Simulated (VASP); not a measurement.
Sn3C2, 10 atoms in the cell. It takes space group P4/mbm (No. 127, tetragonal). Conventional cell: a = 7.822 Å, b = 7.822 Å, c = 2.967 Å, α = 90.00°, β = 90.00°, γ = 90.00°. Within 3.4 Å of Sn (site symmetry m2m) lie 6 C at 2.47 to 2.93 Å and 5 Sn at 2.97 to 3.30 Å. Sn (site symmetry 4/m) has 6 Sn at 2.97 to 2.98 Å and 8 C at 3.25 Å within 3.9 Å. Within 3.3 Å of C (site symmetry m2m) lie 10 Sn at 2.47 to 3.25 Å and 2 C at 2.97 Å. The cell was generated, and may not be a known phase.

* Program: VASP 6.6.1
* Task: single point
* Functional: PBE
* Potentials or basis: VASP PAW PBE potentials, release 64 (Sn_d, C)
* Cutoff: 600 eV
* k mesh: 2 × 2 × 4
* Occupations: gaussian, width 0.2 eV
* Spin: no spin polarisation
* Dipole correction: no
* Further INCAR settings: ALGO = Normal; EDIFF = 1e-06; NBANDS = 61

Potentials or basis: VASP PAW PBE potentials, release 64 (Sn_d, C).

Run with:

```sh
$ cat potpaw_PBE.64/Sn_d/POTCAR potpaw_PBE.64/C/POTCAR > POTCAR
$ mpirun -np 1 vasp_std > vasp.out
```

Hardware: 1 thread of Intel Xeon 8481C (shared host).

Problem. Estimate the wall time of this run.

Solution. It took 3.9 min on 1 thread of Intel Xeon 8481C (shared host), peak memory 0.34 GiB. Counts: scf iterations 14, k points 9.
